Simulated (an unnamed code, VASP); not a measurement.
# One calculation of Cs, two programs

Contents of INCAR:

```
PREC = Accurate ; ENCUT = 520
EDIFF = 1E-6 ; ISMEAR = -1
SIGMA = 0.05 ; LREAL = F
LASPH = T ; NELM = 80
ALGO = Normal ; ISIF = 2
LWAVE = F ; LCHARG = T
GGA = PE ; LELF = T
LVHAR = T ; NBANDS = 16
```

Contents of KPOINTS:

```
Automatic mesh
0
Gamma
  6 6 3
```

POSCAR

```
Cs
1.0
    5.6754770260      0.0000000000      0.0000000000
   -2.8377385130      4.9151072832      0.0000000000
    0.0000000000      0.0000000000      9.4400638637
Cs
2
Direct
    0.6666666667      0.3333333333      0.7500000000
    0.3333333333      0.6666666667      0.2500000000
```

input.yaml

```yaml
crystal:
  lattice:
    - [5.675477026, 0.0, 0.0]
    - [-2.837738513, 4.9151072832, 0.0]
    - [0.0, 0.0, 9.4400638637]
  atoms:
    - { symbol: Cs, position: [0.6666666667, 0.3333333333, 0.75] }
    - { symbol: Cs, position: [0.3333333333, 0.6666666667, 0.25] }
hamiltonian:
  xc: pbe
  pseudopotentials: { kind: paw }
kpoints:
  mp_grid: { grid: [6, 6, 3] }
scf:
  occupations: { method: fermi_dirac, width: 0.05 }
output:
  forces: true
  stress: true
  eigenvalues: true
```

Alike in both runs: task single point; functional PBE; k mesh 6 × 6 × 3; occupations fermi-dirac, width 0.05 eV; no spin polarisation.

```csv
,VASP,unnamed code
version,VASP 6.6.1,unnamed code
potentials or method,"VASP PAW PBE potentials, release 64 (Cs_sv)",unnamed-code PAW
plane-wave cutoff (eV),520,420
valence electrons in the cell,18,18
```

|  | VASP | unnamed code | unnamed code less VASP |
| --- | --- | --- | --- |
| gap on the k mesh at the Fermi level (eV) | none | none | - |
| pressure (GPa) | -0.2 | -0.2 | +0.01 |

A gap of «none» marks a metal or a gap that the smearing closes.

Spin-orbit coupling is off throughout.

How long it took:

|  | VASP | unnamed code |
| --- | --- | --- |
| wall time | not given | 2.2 s |
| run on | 1 core | 2 threads |
| processor | Intel Xeon Platinum 8259CL (Skylake/Cascade Lake) | Intel Xeon at 2.7 GHz |
| launch command | `mpirun -np 1 vasp_std > vasp.out` | `dft run input.yaml --threads 2 --pin off --max-ram 5120MiB --backend cpu --events-out ev --progress --plain --runs-dir out` |

Each run was timed once on a shared host, so it is rough. A run may also have computed things that aren't shown. The unnamed code was a development build. These times show the scale of the cost.
